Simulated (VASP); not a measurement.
Input of a VASP 6.6.1 run:

File INCAR:

```
SYSTEM = TiPt3
PREC = Accurate
ENCUT = 520
EDIFF = 1E-6
ISMEAR = 0
SIGMA = 0.1
LREAL = .False.
LASPH = .True.
NELM = 80
ALGO = Normal
ISIF = 2
LWAVE = .False.
LCHARG = .False.
GGA = PE
NBANDS = 29
```

The input KPOINTS:

```
Automatic mesh
0
Gamma
  10 10 10
  0 0 0
```

File POSCAR:

```
TiPt3
1.0
    3.9481842906      0.0000000000      0.0000000000
    0.0000000000      3.9481842906      0.0000000000
    0.0000000000      0.0000000000      3.9481842906
Ti Pt
1 3
Direct
    0.0000000000      0.0000000000      0.0000000000
    0.0000000000      0.5000000000      0.5000000000
    0.5000000000      0.0000000000      0.5000000000
    0.5000000000      0.5000000000      0.0000000000
```

Potentials or basis: VASP PAW PBE potentials, release 64 (Ti_sv, Pt).

Launch:

```console
$ cat potpaw_PBE.64/Ti_sv/POTCAR potpaw_PBE.64/Pt/POTCAR > POTCAR
$ mpirun -np 1 vasp_std > vasp.out
```

(1) What does it give for the band gap on the k mesh?

(2) Predict the pressure.

## Answers

(1) zero (bands 21 and 22 overlap by 1.76 eV).

(2) -0.4 GPa.

Caveat: spin-orbit coupling is left out, which moves the levels of the heavy elements.

The PBE single point behind this (4 atoms in its input) took 1.8 min of wall time on one MPI rank of Intel Xeon Platinum 8259CL (Skylake/Cascade Lake). The host was shared, so the time is rough.
